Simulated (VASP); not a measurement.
## CmSe2: single point with LDA+U

Crystal: CmSe2.

```xyz
3
Lattice="0.0000 3.6225 3.6225 3.6225 0.0000 3.6225 3.6225 3.6225 0.0000" Properties=species:S:1:pos:R:3 pbc="T T T"
Cm    0.0000    0.0000    0.0000
Se    1.8113    1.8113    1.8113
Se    5.4338    5.4338    5.4338
```

```json
{
  "Program": "VASP 6.6.1",
  "Task": "single point",
  "Functional": "LDA",
  "Potentials or basis": "VASP PAW LDA potentials, release 64 (Cm, Se)",
  "Cutoff": "500 eV",
  "k mesh": "4 × 4 × 4",
  "Occupations": "gaussian, width 0.05 eV",
  "Spin": "collinear spin",
  "Starting moments": "[7.6, -0.1, -0.1] μB",
  "Hubbard terms": "Cm f U = 6.0 eV",
  "Dipole correction": "no",
  "Further INCAR settings": "ALGO = Normal; EDIFF = 1e-06; NBANDS = 26"
}
```

```
Pressure                                              : -8.7 GPa
Net moment                                            : 6.90 μB per cell
Site moments                                          : Cm +6.85; Se -0.07 μB
Valence electrons inside the program's atomic spheres : Cm 15.89; Se 3.78
```

Levels at points of the mesh, in eV from the Fermi level:
Spin up:
```csv
k point,band 15,band 16,band 17,band 18,band 19,band 20,band 21,band 22
"(0.00, 0.00, 0.00)",-2.91,-2.91,0.23,0.23,0.23,2.27,2.27,2.66
"(0.50, 0.00, 0.00)",-2.23,-2.23,-1.37,-0.99,-0.99,2.75,2.75,3.81
"(0.50, 0.50, 0.00)",-2.23,-2.23,-0.43,-0.43,0.93,1.64,3.29,3.69
```
Spin down:
```tsv
k point	band 8	band 9	band 10	band 11	band 12	band 13	band 14	band 15
(0.00, 0.00, 0.00)	-2.79	-2.79	0.01	0.01	0.01	3.00	3.00	3.02
(0.50, 0.00, 0.00)	-2.10	-2.10	-1.52	-1.10	-1.10	3.52	3.60	3.60
(0.50, 0.50, 0.00)	-2.26	-2.26	-0.28	-0.28	0.53	2.20	3.59	3.75
```

Eigenvalues of the final occupation matrices:
```tsv
site	spin	trace	eigenvalues
site 1 f	1	6.97	0.99 0.99 0.99 1.00 1.00 1.00 1.00
site 1 f	2	0.06	0.00 0.00 0.00 0.01 0.01 0.01 0.02
```

It took 3.1 min on 1 thread of Intel Xeon 8259CL, with other jobs on the host, peak memory 0.26 GiB.

Caveat: the k points lie up to 0.38 Å⁻¹ apart; the magnetic or orbital state may not be the lowest; spin-orbit coupling is left out, which moves the levels of the heavy elements.
